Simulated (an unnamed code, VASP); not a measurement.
# One calculation of CuO, two programs

```
Cu O
1.0
     2.29679   -1.67842    0.00000
     2.29679    1.67842    0.00000
    -0.84298    0.00000    4.95616
Cu O
2 2
Direct
  0.00320 0.49680 0.00000
  0.49680 0.00320 0.50000
  0.57140 0.40560 0.25370
  0.40560 0.57140 0.75370
```

Alike in both runs: task single point; functional LDA; k mesh 10 × 10 × 5; occupations fermi-dirac, width 0.05 eV; no spin polarisation.

|  | VASP | unnamed code |
| --- | --- | --- |
| version | VASP 6.6.1 | unnamed code |
| potentials or method | VASP PAW LDA potentials, release 64 (Cu_sv_GW, O) | unnamed-code PAW |
| plane-wave cutoff (eV) | 820 | 420 |
| valence electrons in the cell | 50 | 50 |

The unnamed code gave:

| Quantity | Value |
| --- | --- |
| gap on the k mesh at the Fermi level (eV) | none |
| pressure (GPa) | 2.0 |
| traceless stress, the component that is largest in VASP (GPa) | -2.01 |
| rms of the force components (eV/Å) | 0.486 |

Task: Which values does VASP return?

Result: gap on the k mesh at the Fermi level (eV): none; pressure (GPa): 2.0; traceless stress, the component that is largest in VASP (GPa): -2.08; rms of the force components (eV/Å): 0.499.

LDA's correlation is that of Perdew and Zunger in VASP and of Perdew and Wang (1992) in the unnamed code. Atom by atom the forces differ by 0.021 eV/Å (rms over components). A gap of «none» marks a metal or a gap that the smearing closes.

How long it took:

|  | VASP | unnamed code |
| --- | --- | --- |
| wall time | not given | 12 s |
| run on | 1 core | 2 threads |
| processor | Intel Xeon 6975P-C (Granite Rapids) | Arm Neoverse V1 |
| launch command | `mpirun -np 1 vasp_std > vasp.out` | `dft run input.yaml --threads 2 --pin off --max-ram 5632MiB --backend cpu --events-out ev --progress --plain --runs-dir out` |

Each run was timed once on a shared host, so it is rough. A time includes anything else that the run computed. The unnamed code was a development build.
